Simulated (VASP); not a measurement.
Here is a VASP 6.6.1 calculation.

Contents of POSCAR:

```
CsH
1.0
    0.0000000000      3.4951746631      3.4951746631
    3.4951746631      0.0000000000      3.4951746631
    3.4951746631      3.4951746631      0.0000000000
Cs H
1 1
Direct
    0.0000000000      0.0000000000      0.0000000000
    0.2500000000      0.2500000000      0.2500000000
```

File INCAR.step1:

```
PREC = Accurate ; ENCUT = 550
ISMEAR = 0 ; SIGMA = 0.01
LREAL = F ; LASPH = T
NELM = 120 ; NBANDS = 12
GGA = PE ; ALGO = Normal
EDIFF = 1E-5 ; LWAVE = T
LCHARG = F ; GGA_COMPAT = F
```

The input INCAR.step2:

```
PREC = Accurate ; ENCUT = 550
EDIFF = 1E-6 ; ISMEAR = 0
SIGMA = 0.01 ; LREAL = F
LASPH = T ; NELM = 120
ALGO = Normal ; ISIF = 2
LWAVE = F ; LCHARG = T
METAGGA = R2SCAN ; LMIXTAU = T
LELF = T ; LVHAR = T
NBANDS = 12 ; ISTART = 1
GGA_COMPAT = F
```

Contents of KPOINTS:

```
regular mesh
0
Gamma
  6 6 6
```

Potentials or basis: VASP PAW PBE potentials, release 64 (Cs_sv, H).

The run is started by

```console
$ cat potpaw_PBE.64/Cs_sv/POTCAR potpaw_PBE.64/H/POTCAR > POTCAR
$ cp INCAR.step1 INCAR
$ mpirun -np 1 vasp_std > vasp.out
$ cp INCAR.step2 INCAR
$ mpirun -np 1 vasp_std > vasp.out
```

Problem. What does it give for the pressure?

Solution. 0.0 GPa.

Problem. What does it give for the band gap on the k mesh?

Solution. 3.15 eV, indirect (least direct gap 3.18 eV).

Caveat: the PAW data sets were made with another functional, which shifts forces and pressure a little; spin-orbit coupling is left out, which moves the levels of the heavy elements. r2SCAN opens gaps a little over a GGA but as a rule still falls short of measured ones.

The r2SCAN single point behind this (2 atoms in its input) took 2.9 min of wall time on one MPI rank of Intel Xeon 8259CL. The host was shared, so the time is rough.
